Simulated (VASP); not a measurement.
Here is a VASP 6.6.1 calculation.

File INCAR:

```
ALGO = Fast
EDIFF = 1E-6
EDIFFG = -0.01
ENCUT = 600
GGA = PE
IBRION = 2
ISIF = 3
ISMEAR = 0
LASPH = T
LCHARG = F
LREAL = F
LWAVE = F
NELM = 80
NSW = 100
PREC = Accurate
SIGMA = 0.1
```

The input KPOINTS:

```
k-points
0
Gamma
  12 12 4
```

Contents of POSCAR:

```
P
1.0
    3.2069561001      0.0000000000      0.0000000000
    0.0000000000      3.2069561001      0.0000000000
    0.0000000000      0.0000000000     13.8303422847
P
6
Direct
    0.0000000000      0.5000000000      0.3576824224
    0.5000000000      0.0000000000      0.1423175776
    0.0000000000      0.5000000000      0.6423175776
    0.5000000000      0.0000000000      0.8576824224
    0.0000000000      0.0000000000      0.7500000000
    0.0000000000      0.0000000000      0.2500000000
```

Potentials or basis: VASP PAW PBE potentials, release 64 (P).

Launch:

```sh
$ cat potpaw_PBE.64/P/POTCAR > POTCAR
$ mpirun -np 1 vasp_std > vasp.out
```

Task: Estimate the relaxed cell.

Result: a = 3.198 Å, b = 3.198 Å, c = 14.809 Å, α = 90.00°, β = 90.00°, γ = 90.00°.

Task: Predict the space group after relaxing (to 0.1 Å).

Result: P4_2/mmc (No. 131).

Task: Estimate the relaxed volume.

Result: 25.25 Å³/atom.

Final structure:
```
P
1.0
     3.19835    0.00000    0.00000
     0.00000    3.19835    0.00000
     0.00000    0.00000   14.80875
P
6
Direct
  0.00000 0.50000 0.35039
  0.50000 0.00000 0.14961
  0.00000 0.50000 0.64961
  0.50000 0.00000 0.85039
  0.00000 0.00000 0.75000
  0.00000 0.00000 0.25000
```

Caveat: this functional lacks dispersion, which binds layers or chains, so the pressure and a relaxed spacing across them are unreliable.

The PBE cell relaxation behind this (6 atoms in its input) took 32 min of wall time on one MPI rank of virtual AMD Turin. The host was shared with other jobs.
